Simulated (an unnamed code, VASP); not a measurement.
One calculation of Be2C, two programs

```
C Be
1.0
     0.00000    2.13574    2.13574
     2.13574    0.00000    2.13574
     2.13574    2.13574    0.00000
C Be
1 2
Direct
  0.00000 0.00000 0.00000
  0.75000 0.75000 0.75000
  0.25000 0.25000 0.25000
```

Change from the starting cell: volume scaled by 0.96.

Alike in both runs: task single point; functional PBEsol; k mesh 11 × 11 × 11; occupations fermi-dirac, width 0.05 eV; no spin polarisation.

|  | VASP | unnamed code |
| --- | --- | --- |
| version | VASP 6.6.1 | unnamed code |
| potentials or method | VASP PAW PBE potentials, release 64 (C, Be), cutoff 600 eV | all-electron LAPW, scalar-relativistic |

```csv
,VASP,unnamed code,unnamed code less VASP
gap on the k mesh at the Fermi level (eV),1.17,1.19,+0.011
least direct gap on the mesh (eV),4.16,4.16,+0.005
pressure (GPa),6.5,5.7,-0.81
```

VASP's potentials were made for PBE, not for PBEsol. The unnamed code ran all-electron here, and VASP with PAW potentials.

Time and hardware:

|  | VASP | unnamed code |
| --- | --- | --- |
| wall time | not given | 5.1 s |
| run on | 1 core | 2 threads |
| processor | Intel Xeon 8259CL | AMD EPYC 7571 |
| launch command | `mpirun -np 1 vasp_std > vasp.out` | `dft run input.yaml --threads 2 --pin off --max-ram 8192MiB --backend cpu --events-out ev --progress --plain --runs-dir out` |

Each run was timed once on a host shared with other jobs, which can slow it. A run may also have computed things that aren't shown. The unnamed code was a development build. These times show the scale of the cost.
